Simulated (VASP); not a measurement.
TiO2: single point with PBE+D3(BJ)

Crystal: TiO2.

```
Ti O
1.0
    -1.88544    1.88544    4.68284
     1.88544   -1.88544    4.68284
     1.88544    1.88544   -4.68284
Ti O
2 4
Direct
  0.00000 0.00000 0.00000
  0.75000 0.25000 0.50000
  0.21085 0.21085 0.00000
  0.96085 0.46085 0.50000
  0.53915 0.03915 0.50000
  0.78915 0.78915 0.00000
```

```
Program                : VASP 6.6.1
Task                   : single point
Functional             : PBE
Dispersion             : D3(BJ)
Potentials or basis    : VASP PAW PBE potentials, release 64 (Ti_sv, O)
Cutoff                 : 600 eV
k mesh                 : 10 × 10 × 10
Occupations            : gaussian, width 0.02 eV
Spin                   : no spin polarisation
Dipole correction      : no
Further INCAR settings : ALGO = Normal; EDIFF = 1e-06; NBANDS = 33
```

```
Pressure                   : 6.1 GPa
Largest force              : 0.025 eV/Å
Band gap on the k mesh     : 2.07 eV (least direct gap 2.47 eV)
Dispersion energy per atom : -0.232 eV
```

Forces on the atoms (eV/Å):
```
Ti   0.000  0.000  0.000
Ti   0.000  0.000  0.000
O    0.000  0.000  0.025
O    0.000  0.000  0.025
O    0.000  0.000 -0.025
O    0.000  0.000 -0.025
```

Levels at points of the mesh, in eV from the valence-band top:
| k point | band 21 | band 22 | band 23 | band 24 | band 25 | band 26 | band 27 | band 28 |
| --- | --- | --- | --- | --- | --- | --- | --- | --- |
| (0.00, 0.00, 0.00) | -0.76 | -0.76 | -0.54 | -0.54 | 2.07 | 2.87 | 3.90 | 3.90 |
| (0.50, 0.00, 0.00) | -2.02 | -1.03 | -0.88 | -0.66 | 3.25 | 3.51 | 3.61 | 3.76 |
| (0.50, 0.50, 0.00) | -2.19 | -2.19 | -0.01 | -0.01 | 3.44 | 3.44 | 3.91 | 3.91 |
| (0.50, 0.50, 0.50) | -1.32 | -1.32 | -0.17 | -0.17 | 2.45 | 2.45 | 3.79 | 3.79 |

Run time: 21 min on 1 thread of Oxide Virtual Turin-like Processor, with other jobs on the host, peak memory 0.43 GiB.

Caveat: the cell stands under pressure. A k mesh can miss the band edges.
